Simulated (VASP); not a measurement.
Here is a VASP 6.6.1 calculation.

Contents of INCAR:

```
SYSTEM = Si2Mo
PREC = Accurate
ENCUT = 520
EDIFF = 1E-7
ISMEAR = 0
SIGMA = 0.15
LREAL = .FALSE.
LASPH = .TRUE.
NELM = 100
ALGO = Fast
ISIF = 2
LWAVE = .FALSE.
LCHARG = .FALSE.
GGA = PS
NBANDS = 18
```

The input KPOINTS:

```
Automatic mesh
0
G
  14 14 14
  0 0 0
```

POSCAR

```
Si2Mo
1.0
   -1.5667287244      1.4832680247      4.0175780842
    1.4824015302     -1.4621597934      3.9745746457
    1.6382838136      1.5337148826     -4.0089687717
Si Mo
2 1
Direct
    0.2479256484      0.3386796580     -0.0709572670
    0.7057462565      0.6866257794      0.0525598715
    0.0463280951     -0.0253054375      0.0183973956
```

Potentials or basis: VASP PAW PBE potentials, release 64 (Si, Mo_sv).

Run with:

```bash
$ cat potpaw_PBE.64/Si/POTCAR potpaw_PBE.64/Mo_sv/POTCAR > POTCAR
$ mpirun -np 1 vasp_std > vasp.out
```

Task: Predict the band gap on the k mesh.

Result: Zero (bands 11 and 12 overlap by 1.11 eV).

Task: Predict the largest force.

Result: 4.196 eV/Å.

Task: What does it give for the pressure?

Result: 23.8 GPa.

Forces on the atoms (eV/Å):
```
Si  -1.663  3.850 -0.147
Si  -0.798 -1.216 -1.221
Mo   2.460 -2.634  1.368
```

Caveat: the cell differs from its parent crystal (atoms moved at random and the cell strained at random); the stress differs along the axes, from 10 to 31 GPa; the PAW data sets were made with another functional, which shifts forces and pressure a little.

Cost: the PBEsol single point behind this (3 atoms in its input) took 24 min on one MPI rank of virtual AMD Turin. The host was shared with other jobs, which can slow a run.
